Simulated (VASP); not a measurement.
Set up this calculation in VASP 6.6.1, as the native input.

```
Task                   : single point
Functional             : PBE
Potentials or basis    : VASP PAW PBE potentials, release 64 (Hf_pv, O)
Cutoff                 : 520 eV
k mesh                 : 1 × 1 × 1, shifted
Occupations            : fermi-dirac, width 0.01 eV
Spin                   : no spin polarisation
Dipole correction      : no
Further INCAR settings : ALGO = Normal; EDIFF = 1e-06; NBANDS = 102
```

The structure of Hf8O15 (a cell with a defect) lies in POSCAR:

```
Hf8O15
1.0
    0.0000000000      5.0697034800      5.1017273300
    5.2943205200      0.0000000000      5.1017273300
    5.2943205200      5.0697034800      0.0000000000
Hf O
8 15
Direct
    0.2416735445      0.0066259831      0.0260998385
    0.7329116153      0.5050104943      0.5349755969
    0.2732719918      0.4768462378      0.9976492068
    0.7731697313      0.9743493170      0.4928337828
    0.2232944753      0.0265692620      0.5112322560
    0.7244977354      0.5223964412      0.0094425958
    0.2557337364      0.4910037679      0.4777648486
    0.7556513645      0.9861822799      0.9772770722
    0.0379715920      0.3313344915      0.0381568795
    0.5405852564      0.8376852104      0.5297389314
    0.9095151436      0.9712516531      0.1585008659
    0.1098119219      0.3808283011      0.3537043572
    0.6085200743      0.8814152473      0.8480731336
    0.3410431678      0.6469329636      0.1176857155
    0.8393366447      0.1482452375      0.6227678018
    0.1330726025      0.8607080109      0.4070397516
    0.4129510108      0.4634805325      0.6668214908
    0.4058996824      0.0971708322      0.1336285053
    0.8956309764      0.5846977352      0.6472471612
    0.2228983325      0.1616205575      0.7083844162
    0.7170709099      0.6587292234      0.2096328466
    0.0904428335      0.7897548075      0.8347220631
    0.5824418238      0.2874093050      0.3380419926
```

One way to write it, as run:

INCAR

```
  PREC = Accurate
  ENCUT = 520
  EDIFF = 1E-6
  ISMEAR = -1
  SIGMA = 0.01
  LREAL = False
  LASPH = True
  NELM = 120
  ALGO = Normal
  ISIF = 2
  LWAVE = False
  LCHARG = False
  GGA = PE
  NBANDS = 102
  GGA_COMPAT = False
```

KPOINTS

```
Automatic mesh
0
Gamma
  1 1 1
  0.25 0.25 0.25
```

Potentials or basis: VASP PAW PBE potentials, release 64 (Hf_pv, O).

The run is started by

```console
$ cat potpaw_PBE.64/Hf_pv/POTCAR potpaw_PBE.64/O/POTCAR > POTCAR
$ mpirun -np 1 vasp_std > vasp.out
```

Results of the run:

| Item | Value |
| --- | --- |
| Pressure | -4.5 GPa |
| Largest force | 0.307 eV/Å |
| Band gap on the k mesh | 1.73 eV |

Caveat: spin-orbit coupling is left out, which moves the levels of the heavy elements.

It took 8 min on 1 thread of Intel Xeon 8481C, with other jobs on the host, peak memory 0.45 GiB.
